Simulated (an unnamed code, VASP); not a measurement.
## One calculation of Hf, two programs

```xyz
1
Lattice="0.0000 2.2088 2.2088 2.2088 0.0000 2.2088 2.2088 2.2088 0.0000" Properties=species:S:1:pos:R:3 pbc="T T T"
Hf    0.0000    0.0000    0.0000
```

Alike in both runs: functional PBEsol; k mesh 16 × 16 × 16; occupations gaussian, width 0.1 eV; no spin polarisation.

The unnamed code relaxed the structure, and its values are those at the end. VASP's run is a single point on that final structure, the one shown.

|  | VASP | unnamed code |
| --- | --- | --- |
| version | VASP 6.6.1 | unnamed code |
| potentials or method | VASP PAW PBE potentials, release 64 (Hf_pv) | scalar-relativistic, plane waves, PAW |
| plane-wave cutoff (eV) | 500 | 420 |
| valence electrons in the cell | 10 | 26 |

```csv
,VASP,unnamed code,unnamed code less VASP
gap on the k mesh at the Fermi level (eV),none,none,-
pressure (GPa),-0.4,0.0,+0.41
```

VASP's potentials were made for PBE, not for PBEsol. A gap of «none» marks a metal or a gap that the smearing closes. With one functional, cell and mesh, what is left measures potentials, basis and numerics. VASP's potentials hold 10 valence electrons a cell and the unnamed code's 26, so a difference there can come from the potentials and not from the codes.

Neither program's run includes spin-orbit coupling.

Time and hardware:

|  | unnamed code | VASP |
| --- | --- | --- |
| wall time | 5.9 s | not given |
| run on | 2 threads | 1 core |
| processor | Intel Xeon Platinum 8488C (Sapphire Rapids) | Intel Xeon 8259CL |
| launch command | `dft run input.yaml --threads 2 --pin off --max-ram 5120MiB --backend cpu --events-out ev --progress --plain --runs-dir out` | `mpirun -np 1 vasp_std > vasp.out` |

Each time is that of a single run on a host shared with other jobs, which can slow it. The unnamed code's time covers its whole relaxation, of 5 steps. The unnamed code was a development build. These times show the scale of the cost.
